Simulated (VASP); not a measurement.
Wanted: the native input for a VASP 6.6.1 run.

```yaml
Task: single point
Functional: LDA
Potentials_or_basis: VASP PAW LDA potentials, release 64 (Au)
Cutoff: 500 eV
k_mesh: 5 × 5 × 5
Occupations: fermi-dirac, width 0.1 eV
Spin: no spin polarisation
Dipole_correction: no
Further_INCAR_settings: ALGO = Normal; EDIFF = 1e-06; NBANDS = 30
```

The structure of Au lies in POSCAR:

```
Au
1.0
    4.0531349507      0.0000000000      0.0000000000
    0.0000000000      4.0531349507      0.0000000000
    0.0000000000      0.0000000000      4.0531349507
Au
4
Direct
    0.0000000000      0.0000000000      0.0000000000
    0.0000000000      0.5000000000      0.5000000000
    0.5000000000      0.0000000000      0.5000000000
    0.5000000000      0.5000000000      0.0000000000
```

These files were run (other wordings do the same):

INCAR

```
PREC     = Accurate       # precision mode
ENCUT    = 500            # plane-wave cutoff, eV
EDIFF    = 1E-6           # SCF threshold, eV
ISMEAR   = -1             # smearing method
SIGMA    = 0.1            # smearing width, eV
LREAL    = False          # projectors in reciprocal space
LASPH    = True           # aspherical terms in the spheres
NELM     = 120            # most SCF steps
ALGO     = Normal         # electronic algorithm
ISIF     = 2              # what is computed and relaxed
LWAVE    = False          # write WAVECAR
LCHARG   = False          # write CHGCAR
GGA      = CA             # functional
NBANDS   = 30             # bands
GGA_COMPAT= False
```

KPOINTS

```
regular mesh
0
Gamma
  5 5 5
```

Potentials or basis: VASP PAW LDA potentials, release 64 (Au).

Run with:

```sh
$ cat potpaw_LDA.64/Au/POTCAR > POTCAR
$ mpirun -np 1 vasp_std > vasp.out
```

Results of the run:

```yaml
Pressure: 0.5 GPa
Band_gap_on_the_k_mesh: zero (bands 22 and 23 overlap by 1.33 eV)
```

Caveat: spin-orbit coupling is left out, which moves the levels of the heavy elements.

Run time: 9.9 s on 1 thread of Intel Xeon 8481C, with other jobs on the host, peak memory 0.15 GiB.
